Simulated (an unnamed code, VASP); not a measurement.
**One calculation of AlGaAs2, two programs**

```
Al Ga As
1.0
     2.00427    1.15717    6.54431
    -2.00427    1.15717    6.54431
     0.00000   -2.31433    6.54431
Al Ga As
1 1 2
Direct
  0.98958 0.98958 0.98958
  0.50013 0.50013 0.50013
  0.12500 0.12500 0.12500
  0.62509 0.62509 0.62509
```

Alike in both runs: task single point; functional PBEsol; k mesh 12 × 12 × 12; occupations gaussian, width 0.05 eV; no spin polarisation.

|  | VASP | unnamed code |
| --- | --- | --- |
| version | VASP 6.6.1 | unnamed code |
| potentials or method | VASP PAW PBE potentials, release 64 (Al, Ga_d, As) | scalar-relativistic, plane waves, PAW |
| plane-wave cutoff (eV) | 500 | 420 |
| valence electrons in the cell | 26 | 46 |

|  | VASP | unnamed code | unnamed code less VASP |
| --- | --- | --- | --- |
| gap on the k mesh at the Fermi level (eV) | 0.71 | 0.71 | -0.003 |
| least direct gap on the mesh (eV) | 0.71 | 0.71 | -0.003 |
| pressure (GPa) | 0.7 | 0.5 | -0.23 |
| traceless stress, the component that is largest in VASP (GPa) | -2.41 | -2.35 | +0.061 |
| rms of the force components (eV/Å) | 0.540 | 0.536 | -0.0046 |

VASP's potentials were made for PBE, not for PBEsol. Atom by atom the forces differ by 0.005 eV/Å (rms over components). VASP's potentials hold 26 valence electrons a cell and the unnamed code's 46, so a difference there can come from the potentials and not from the codes.

Cost of the runs:

|  | VASP | unnamed code |
| --- | --- | --- |
| wall time | not given | 9.7 s |
| run on | 1 core | 2 threads |
| processor | AMD EPYC 9755 | Intel Xeon 6975P-C (Granite Rapids) |
| launch command | `mpirun -np 1 vasp_std > vasp.out` | `dft run input.yaml --threads 2 --pin off --max-ram 5120MiB --backend cpu --events-out ev --progress --plain --runs-dir out` |

Each time is that of a single run on a shared host, so it is rough. A time includes anything else that the run computed. The unnamed code was a development build. These times show the scale of the cost.
